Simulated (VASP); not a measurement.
Write the native input for VASP 6.6.1 that does the following.

```
Task                   : single point
Functional             : PBEsol
Potentials or basis    : VASP PAW PBE potentials, release 64 (Sn_d)
Cutoff                 : 400 eV
k mesh                 : 6 × 6 × 3
Occupations            : fermi-dirac, width 0.05 eV
Spin                   : no spin polarisation
Dipole correction      : no
Further INCAR settings : ALGO = Normal; EDIFF = 1e-06; NBANDS = 51
```

The structure of Sn lies in POSCAR:

```
Sn
1.0
    3.2697510000     -3.2697510000      0.0000000000
    0.0000000000      3.2697510000     -3.2697510000
    6.5120037167      6.5120037167      6.5120037167
Sn
6
Direct
    0.0000000000      0.0000000000      0.9995100000
    0.0000000000      0.0000000000      0.2504900000
    0.3333330000      0.6666670000      0.3328430000
    0.3333330000      0.6666670000      0.5838240000
    0.6666670000      0.3333330000      0.6661760000
    0.6666670000      0.3333330000      0.9171570000
```

This isn't the form of Sn at room conditions, which is tetragonal (white tin).

The input as run:

INCAR

```
PREC = Accurate
ENCUT = 400
EDIFF = 1E-6
ISMEAR = -1
SIGMA = 0.05
LREAL = F
LASPH = T
NELM = 120
ALGO = Normal
ISIF = 2
LWAVE = F
LCHARG = T
GGA = PS
LELF = T
LVHAR = T
NBANDS = 51
GGA_COMPAT = F
```

KPOINTS

```
regular mesh
0
Gamma
  6 6 3
```

Potentials or basis: VASP PAW PBE potentials, release 64 (Sn_d).

Run with:

```bash
$ cat potpaw_PBE.64/Sn_d/POTCAR > POTCAR
$ mpirun -np 1 vasp_std > vasp.out
```

It gave:

```json
{
  "Pressure": "0.2 GPa",
  "Largest force": "0.006 eV/Å",
  "Band gap on the k mesh": "zero (bands 42 and 43 overlap by 0.16 eV)"
}
```

Caveat: the PAW data sets were made with another functional, which shifts forces and pressure a little; spin-orbit coupling is left out, which moves the levels of the heavy elements.

It took 4.1 min on 1 thread of Intel Xeon 8259CL (shared host), peak memory 0.29 GiB.
